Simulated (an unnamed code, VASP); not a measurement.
# AuI3 in VASP and in the unnamed code

Contents of POSCAR:

```
AuI3
1.0
    5.6929682935      0.0000000000      0.0000000000
    0.0000000000      5.6929682935      0.0000000000
    0.0000000000      0.0000000000      5.6929682935
Au I
1 3
Direct
    0.0000000000      0.0000000000      0.0000000000
    0.5000000000      0.0000000000      0.0000000000
    0.0000000000      0.0000000000      0.5000000000
    0.0000000000      0.5000000000      0.0000000000
```

File INCAR.step1:

```
SYSTEM = AuI3
PREC = Accurate
ENCUT = 520
ISMEAR = 0
SIGMA = 0.05
LREAL = .False.
LASPH = .True.
NELM = 100
NBANDS = 24
GGA = PE
ALGO = Normal
EDIFF = 1E-4
LWAVE = .True.
LCHARG = .False.
```

Contents of INCAR.step2:

```
SYSTEM = AuI3
PREC = Accurate
ENCUT = 520
EDIFF = 1E-7
ISMEAR = 0
SIGMA = 0.05
LREAL = .False.
LASPH = .True.
NELM = 100
ALGO = Normal
ISIF = 2
LWAVE = .False.
LCHARG = .True.
METAGGA = R2SCAN
LMIXTAU = .True.
LELF = .True.
LVHAR = .True.
NBANDS = 24
ISTART = 1
```

The input KPOINTS:

```
Automatic mesh
0
Gamma
  6 6 6
  0 0 0
```

Input for the unnamed code:

```yaml
crystal:
  lattice:
    - [5.6929682935, 0.0, 0.0]
    - [0.0, 5.6929682935, 0.0]
    - [0.0, 0.0, 5.6929682935]
  atoms:
    - { symbol: Au, position: [0.0, 0.0, 0.0] }
    - { symbol: I, position: [0.5, 0.0, 0.0] }
    - { symbol: I, position: [0.0, 0.0, 0.5] }
    - { symbol: I, position: [0.0, 0.5, 0.0] }
basis:
  ecutwfc: 500
  ecutrho_ratio: 4
kpoints:
  mp_grid: { grid: [6, 6, 6] }
hamiltonian:
  xc: r2scan
scf:
  occupations: { method: gaussian, width: 0.05 }
output:
  forces: true
  stress: true
  eigenvalues: true
  populations: true
  write_density: true
  write_potential: true
  elf: true
  volumetric_format: npy
```

Alike in both runs: task single point; functional r2SCAN; k mesh 6 × 6 × 6; occupations gaussian, width 0.05 eV; no spin polarisation.

```csv
,VASP,unnamed code
version,VASP 6.6.1,unnamed code
potentials or method,"VASP PAW PBE potentials, release 64 (Au, I)","scalar-relativistic, plane waves, PAW"
plane-wave cutoff (eV),520,500
valence electrons in the cell,32,70
```

|  | VASP | unnamed code | unnamed code less VASP |
| --- | --- | --- | --- |
| gap on the k mesh at the Fermi level (eV) | none | none | - |
| pressure (GPa) | -0.7 | -0.7 | +0.05 |

VASP's potentials were made for PBE, not for r2SCAN. A gap of «none» marks a metal or a gap that the smearing closes. VASP's potentials hold 32 valence electrons a cell and the unnamed code's 70, so a difference there can come from the potentials and not from the codes. The unnamed code's warnings: xc potential rough in thin density.

Neither program's run includes spin-orbit coupling.

Cost of the runs:

- unnamed code: 13 s of wall time on 2 threads of an Arm Neoverse V2, started by `dft run input.yaml --threads 2 --pin off --max-ram 2662MiB --backend cpu --events-out ev --progress --plain --runs-dir out`.

Each time is that of a single run on a host shared with other jobs, which can slow it. A time includes anything else that the run computed. The unnamed code was a development build.
